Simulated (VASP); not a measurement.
# Te2Pt in VASP: single point with PBE+D3(BJ)

Aim: the single point of Te2Pt with PBE+D3(BJ).

Everything below comes from runs of VASP 6.6.1. Logs are shortened: lines on timing, memory, paths and dates and some standing lists are left out, and cuts for length are marked.

## Step 1: The cell of the first run

The cell holds a slab with vacuum, 6 atoms: a = 3.973 Å, b = 3.973 Å, c = 23.133 Å, α = 90.00°, β = 90.00°, γ = 120.00°.

## Step 2: Single point, PBE+D3(BJ)

INCAR reads:

```
SYSTEM = Te2Pt
ALGO     = Normal         ! electronic algorithm
DIPOL    = 0.5 0.5 0.410
EDIFF    = 1E-6           ! SCF threshold, eV
ENCUT    = 400            ! plane-wave cutoff, eV
GGA      = PE             ! functional
GGA_COMPAT= .False.      
IDIPOL   = 3            
ISIF     = 2              ! what is computed and relaxed
ISMEAR   = 0              ! smearing method
IVDW     = 12             ! dispersion correction
LASPH    = .True.         ! aspherical terms in the spheres
LCHARG   = .False.        ! write CHGCAR
LDIPOL   = .True.       
LREAL    = .False.        ! projectors in reciprocal space
LWAVE    = .False.        ! write WAVECAR
NBANDS   = 31             ! bands
NELM     = 120            ! most SCF steps
NELMDL   = -8           
PREC     = Accurate       ! precision mode
SIGMA    = 0.05           ! smearing width, eV
```

KPOINTS reads:

```
k-points
0
Gamma
  9 9 1
  0 0 0
```

POSCAR reads:

```
Te2Pt
1.0
    3.9734936797      0.0000000000      0.0000000000
   -1.9867468398      3.4411464684      0.0000000000
    0.0000000000      0.0000000000     23.1334657177
Te Pt
4 2
Direct
    0.6666666667      0.3333333333      0.1945233825
    0.3333333333      0.6666666667      0.3162834721
    0.3333333333      0.6666666667      0.5034581935
    0.0000000000      1.0000000000      0.6252182831
    0.0000000000      0.0000000000      0.2554034273
   -0.3333333333      0.3333333333      0.5643382383
```

Potentials or basis: VASP PAW PBE potentials, release 64 (Te, Pt).

On the command line:

```sh
$ cat potpaw_PBE.64/Te/POTCAR potpaw_PBE.64/Pt/POTCAR > POTCAR
$ mpirun -np 1 vasp_std > vasp.out
```

OUTCAR:

```text
SYSTEM = Te2Pt
   EDIFF = 1E-6
   ENCUT = 400
   GGA = PE
   ISIF = 2
   ISMEAR = 0
   IVDW = 12
   LASPH = .True.
   LREAL = .False.
   NELM = 120
   NELMDL = -8
   PREC = Accurate
 IVDW          = 12

 ion  position               nearest neighbor table
   1  0.667  0.333  0.195-   5 2.69   5 2.69   5 2.69   2 3.63   2 3.63   2 3.63
   2  0.333  0.667  0.316-   5 2.69   5 2.69   5 2.69   1 3.63   1 3.63   1 3.63
   3  0.333  0.667  0.503-   6 2.69   6 2.69   6 2.69   4 3.63   4 3.63   4 3.63
   4  0.000  0.000  0.625-   6 2.69   6 2.69   6 2.69   3 3.63   3 3.63   3 3.63
   5  0.000  0.000  0.255-   2 2.69   1 2.69   2 2.69   1 2.69   2 2.69   1 2.69
   6  0.667  0.333  0.564-   4 2.69   3 2.69   3 2.69   4 2.69   4 2.69   3 2.69

  LATTYP: Found a hexagonal cell.
 ALAT       =     3.9734936797
 C/A-ratio  =     5.8219460209

  Lattice vectors:

 A1 = (   3.9734936797,   0.0000000000,   0.0000000000)
 A2 = (  -1.9867468398,   3.4411464684,   0.0000000000)
 A3 = (   0.0000000000,   0.0000000000,  23.1334657177)

Analysis of symmetry for initial positions (statically):
=====================================================================
 Subroutine PRICEL returns:
 Original cell was already a primitive cell.

 Routine SETGRP: Setting up the symmetry group for a
 hexagonal supercell.

 Subroutine GETGRP returns: Found 12 space group operations
 (whereof  6 operations were pure point group operations)
 out of a pool of 24 trial point group operations.

The static configuration has the point symmetry C_3v.
 The point group associated with its full space group is D_3d.

Analysis of symmetry for dynamics (positions and initial velocities):
=====================================================================
 Subroutine PRICEL returns:
 Original cell was already a primitive cell.

 Routine SETGRP: Setting up the symmetry group for a
 hexagonal supercell.

 Subroutine GETGRP returns: Found 12 space group operations
 (whereof  6 operations were pure point group operations)
 out of a pool of 24 trial point group operations.

The dynamic configuration has the point symmetry C_3v.
 The point group associated with its full space group is D_3d.

 Subroutine INISYM returns: Found 12 space group operations
 (whereof  6 operations are pure point group operations),
 and found     1 'primitive' translations

----------------------------------------------------------------------------------------

                                     Primitive cell

  volume of cell :     316.3125

  direct lattice vectors                    reciprocal lattice vectors
     3.973493680  0.000000000  0.000000000     0.251667696  0.145300412  0.000000000
    -1.986746840  3.441146468  0.000000000     0.000000000  0.290600824  0.000000000
     0.000000000  0.000000000 23.133465718     0.000000000  0.000000000  0.043227418

  length of vectors
     3.973493680  3.973493680 23.133465718     0.290600824  0.290600824  0.043227418

  position of ions in fractional coordinates (direct lattice)
     0.666666667  0.333333333  0.194523383
     0.333333333  0.666666667  0.316283472
     0.333333333  0.666666667  0.503458194
     0.000000000  0.000000000  0.625218283
     0.000000000  0.000000000  0.255403427
     0.666666667  0.333333333  0.564338238

  ion indices of the primitive-cell ions
   primitive index   ion index
                 1           1
                 2           2
                 3           3
                 4           4
                 5           5
                 6           6

----------------------------------------------------------------------------------------

 KPOINTS: k-points

Automatic generation of k-mesh.
 Grid dimensions read from file:
 generate k-points for:    9    9    1

 Generating k-lattice:

  Cartesian coordinates                     Fractional coordinates (reciprocal lattice)
     0.027963077  0.016144490  0.000000000     0.111111111  0.000000000  0.000000000
     0.000000000  0.032288980  0.000000000     0.000000000  0.111111111  0.000000000
     0.000000000  0.000000000  0.043227418     0.000000000  0.000000000  1.000000000

  Length of vectors
     0.032288980  0.032288980  0.043227418

  Shift w.r.t. Gamma in fractional coordinates (k-lattice)
     0.000000000  0.000000000  0.000000000

 Subroutine IBZKPT returns following result:
 ===========================================

 Found     12 irreducible k-points:

 Following reciprocal coordinates:
            Coordinates               Weight
  0.000000  0.000000  0.000000      1.000000
  0.111111 -0.000000  0.000000      6.000000
  0.222222 -0.000000  0.000000      6.000000
  0.333333  0.000000  0.000000      6.000000
  0.444444 -0.000000  0.000000      6.000000
  0.111111  0.111111  0.000000      6.000000
  0.222222  0.111111  0.000000     12.000000
  0.333333  0.111111  0.000000     12.000000
  0.444444  0.111111  0.000000      6.000000
  0.222222  0.222222  0.000000      6.000000
  0.333333  0.222222  0.000000     12.000000
  0.333333  0.333333  0.000000      2.000000
   k-points           NKPTS =     12   k-points in BZ     NKDIM =     12   number of bands    NBANDS=     31
   number of dos      NEDOS =    301   number of ions     NIONS =      6
   total plane-waves  NPLWV = 125440
   dimension x,y,z NGX =    28 NGY =   28 NGZ =  160
   dimension x,y,z NGXF=    56 NGYF=   56 NGZF=  320
   ions per type =               4   2
   NGX,Y,Z   is equivalent  to a cutoff of  11.71, 11.71, 11.50 a.u.
   NGXF,Y,Z  is equivalent  to a cutoff of  23.43, 23.43, 23.00 a.u.
 SYSTEM =  Te2Pt
   PREC   = accura    normal or accurate (medium, high low for compatibility)
   ISTART =      0    job   : 0-new  1-cont  2-samecut
   ICHARG =      2    charge: 1-file 2-atom 10-const
   ISPIN  =      1    spin polarized calculation?
   LNONCOLLINEAR =      F non collinear calculations
   LSORBIT =      F    spin-orbit coupling
   LASPH  =      T    aspherical Exc in radial PAW
   ENCUT  =  400.0 eV  29.40 Ry    5.42 a.u.   6.48  6.48 37.72*2*pi/ulx,y,z
   NELM   =    120;   NELMIN=  2; NELMDL= -8     # of ELM steps
   EDIFF  = 0.1E-05   stopping-criterion for ELM
   LREAL  =      F    real-space projection
   EDIFFG = 0.1E-04   stopping-criterion for IOM
   NSW    =      0    number of steps for IOM
   IBRION =     -1    ionic relax: 0-MD 1-quasi-New 2-CG
   NFREE  =      0    steps in history (QN), initial steepest desc. (CG)
   ISIF   =      2    stress and relaxation
   ISYM   =      2    0-nonsym 1-usesym 2-fastsym
   POTIM  = 0.5000    time-step for ionic-motion
   TEBEG  =    0.0;   TEEND  =   0.0 temperature during run
   PSTRESS=    0.0 pullay stress
   NELECT =      44.0000    total number of electrons
   NUPDOWN=      -1.0000    fix difference up-down
   EMIN   =  10.00;   EMAX   =-10.00  energy-range for DOS
   EFERMI =   0.00;   METHOD = LEGACY
   ISMEAR =     0;   SIGMA  =   0.05  broadening in eV -4-tet -1-fermi 0-gaus
   EFERMI_NEDOS =   21; number of points for ismear=-14 and -15
   IALGO  =     38    algorithm
   IMIX   =      4    mixing-type and parameters
     AMIX     =   0.40;   BMIX     =  1.00
     AMIX_MAG =   1.60;   BMIX_MAG =  1.00
  volume/ion in A,a.u.               =      52.72       355.76
  Fermi-wavevector in a.u.,A,eV,Ry     =   0.848243  1.602947  9.789611  0.719516
  Thomas-Fermi vector in A             =   1.963876
   LORBIT       =      0    0 simple, 1 ext, 2 COOP (PROOUT), +10 PAW based schemes
   GGA     = PE    functional components
   LHFCALC =     F    Hartree Fock is set to
   AEXX    =    0.0000 exact exchange contribution
   IVDW    =    12    specifies the selected vdW correction
   LEPSILON=     F    determine dielectric tensor
   LRPA    =     F    only Hartree local field effects (RPA)
 non-spin polarized calculation
 Gauss-broadening in eV      SIGMA  =   0.05
  energy-cutoff  :      400.00
  volume of cell :      316.31
 maximum number of plane-waves:      5795
 NGX is ok and might be reduce to    28

 dipolmoment           0.000000      0.000000      0.000019 electrons x Angstroem

 number of electron      44.0000001 magnetization

 dipolmoment           0.000000      0.000000     -0.000001 electrons x Angstroem

 Free energy of the ion-electron system (eV)
  ---------------------------------------------------
  ext. energy  EPLUGINS =         0.00000000
  ---------------------------------------------------
  free energy    TOTEN  =       -26.95760591 eV

  energy without entropy =      -26.95760591  energy(sigma->0) =      -26.95760591

 E-fermi :   1.5908     XC(G=0):  -5.7555

 val. band max:        1.3555937666   @ k =   0.0000   0.0000   0.0000
 cond. band min:       1.9143135190   @ k =   0.2222  -0.0000   0.0000
 fundamental gap:      0.5587197524
 Fermi energy:         1.5908259861

 k-point     1 :       0.0000    0.0000    0.0000
  band No.  band energies     occupation
      1     -11.6320      2.00000
      2     -11.6113      2.00000
      3      -9.6966      2.00000
      4      -9.6403      2.00000
      5      -3.9931      2.00000
      6      -3.8162      2.00000
[... 23 lines left out ...]
     30       5.8567      0.00000
     31       6.0541      0.00000

 k-point     2 :       0.1111   -0.0000    0.0000
  band No.  band energies     occupation
      1     -11.4968      2.00000
      2     -11.4756      2.00000
      3      -9.6857      2.00000
      4      -9.6323      2.00000
      5      -3.8970      2.00000
      6      -3.8403      2.00000
[... 23 lines left out ...]
     30       6.2888      0.00000
     31       6.4388      0.00000

 k-point     3 :       0.2222   -0.0000    0.0000
  band No.  band energies     occupation
      1     -11.1145      2.00000
      2     -11.0921      2.00000
      3      -9.6653      2.00000
      4      -9.6193      2.00000
      5      -3.9292      2.00000
      6      -3.8780      2.00000
[... 295 lines left out ...]
     30       7.4838      0.00000
     31       7.7120      0.00000

 k-point    12 :       0.3333    0.3333    0.0000
  band No.  band energies     occupation
      1      -9.7430      2.00000
      2      -9.7047      2.00000
      3      -9.7047      2.00000
      4      -9.6858      2.00000
      5      -4.3529      2.00000
      6      -4.3529      2.00000
[... 23 lines left out ...]
     30       7.6646      0.00000
     31       7.6646      0.00000

------------------------ aborting loop because EDIFF is reached ----------------------------------------

 vacuum level on the upper side and lower side of the slab       (xc-potential included)        -0.190        -0.188

 Edisp (eV)   -2.29084

 E8    (eV) :    -1.0845

  FORCE on cell =-STRESS in cart. coord.  units (eV):
  Direction    XX          YY          ZZ          XY          YZ          ZX
  --------------------------------------------------------------------------------------
  -------------------------------------------------------------------------------------
  Total      -0.31029    -0.31029    -0.77830    -0.00000    -0.00000    -0.00000
  in kB      -1.57166    -1.57166    -3.94223    -0.00000    -0.00000    -0.00000
  external pressure =       -2.36 kB  Pullay stress =        0.00 kB

 VOLUME and BASIS-vectors are now :
 -----------------------------------------------------------------------------
  energy-cutoff  :      400.00
  volume of cell :      316.31
      direct lattice vectors                 reciprocal lattice vectors
     3.973493680  0.000000000  0.000000000     0.251667696  0.145300412  0.000000000
    -1.986746840  3.441146468  0.000000000     0.000000000  0.290600824  0.000000000
     0.000000000  0.000000000 23.133465718     0.000000000  0.000000000  0.043227418

 POSITION                                       TOTAL-FORCE (eV/Angst)
 -----------------------------------------------------------------------------------
      1.98675      1.14705      4.50000        -0.000000      0.000000      0.027378
     -0.00000      2.29410      7.31673        -0.000000      0.000000      0.051080
     -0.00000      2.29410     11.64673         0.000000     -0.000000     -0.051080
      0.00000      0.00000     14.46347         0.000000     -0.000000     -0.027378
      0.00000      0.00000      5.90837        -0.000000     -0.000000      0.028928
      1.98675      1.14705     13.05510        -0.000000      0.000000     -0.028928
 -----------------------------------------------------------------------------------
    total drift:                                0.000000     -0.000000      0.000019

  FREE ENERGIE OF THE ION-ELECTRON SYSTEM (eV)
  ---------------------------------------------------
  free  energy   TOTEN  =       -29.2484480799 eV

  energy  without entropy=      -29.2484480799  energy(sigma->0) =      -29.24844808

 vacuum level on the upper side and lower side of the slab         5.851         5.852
```

Wall time 2.7 min (1 thread of Intel Xeon (Emerald Rapids), shared host); peak memory 0.38 GiB.

What came out:

```
Free energy                : -29.2484 eV
Largest force              : 0.051 eV/Å
Band gap on the k mesh     : 0.56 eV (least direct gap 0.83 eV)
Dispersion energy per atom : -0.382 eV
```

Forces on the atoms (eV/Å):
```
Te   0.000  0.000  0.027
Te   0.000  0.000  0.051
Te   0.000  0.000 -0.051
Te   0.000  0.000 -0.027
Pt   0.000  0.000  0.029
Pt   0.000  0.000 -0.029
```

Levels at points of the mesh, in eV from the valence-band top:
```
           k point  band 20  band 21  band 22  band 23  band 24  band 25
(0.00, 0.00, 0.00)    -0.03     0.00     0.00     2.30     2.30     2.36
```

Caveat: spin-orbit coupling is left out, which moves the levels of the heavy elements.
